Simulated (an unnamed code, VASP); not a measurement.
## AlGa3O6: VASP beside the unnamed code

```
Al Ga O
1.0
     2.47288    1.42772    4.44490
    -2.47288    1.42772    4.44490
     0.00000   -2.85543    4.44490
Al Ga O
1 3 6
Cartesian
  0.0000 0.0000 4.6748
  0.0000 0.0000 1.8802
  0.0000 0.0000 8.6031
  0.0000 0.0000 11.4111
  -0.9985 1.4442 7.8133
  -0.7515 -1.5868 7.8133
  1.7500 0.1426 7.8133
  0.9439 -1.3680 5.5548
  0.7128 1.5014 5.5548
  -1.6567 -0.1334 5.5548
```

Alike in both runs: task relaxation of cell and atoms; functional PBEsol; k mesh 6 × 6 × 6; occupations gaussian, width 0.02 eV; no spin polarisation.

|  | VASP | unnamed code |
| --- | --- | --- |
| version | VASP 6.6.1 | unnamed code |
| potentials or method | VASP PAW PBE potentials, release 64 (Al, Ga_d, O) | scalar-relativistic, plane waves, PAW |
| plane-wave cutoff (eV) | 600 | 420 |
| valence electrons in the cell | 78 | 78 |

```tsv
	VASP	unnamed code	unnamed code less VASP
gap on the k mesh at the Fermi level, each at its own relaxed structure (eV)	3.31	3.32	+0.009
relaxed volume (Å³/atom)	9.42	9.41	-0.009
relaxed length of the cell vector where the two differ most in proportion (Å)	5.284	5.283	-0.0009
```

VASP's potentials were made for PBE, not for PBEsol.

Time and hardware:

|  | VASP | unnamed code |
| --- | --- | --- |
| wall time | not given | 34 s |
| run on | 1 core | 4 threads |
| processor | Intel Xeon Platinum 8488C (Sapphire Rapids) | Arm Neoverse V1 |
| launch command | `mpirun -np 1 vasp_std > vasp.out` | `dft run input.yaml --threads 4 --pin off --max-ram 10240MiB --backend cpu --events-out ev --progress --plain --runs-dir out` |

Each run was timed once on a host shared with other jobs, which can slow it. The unnamed code's time covers its whole relaxation, of 6 steps. The unnamed code was a development build. These times show the scale of the cost.
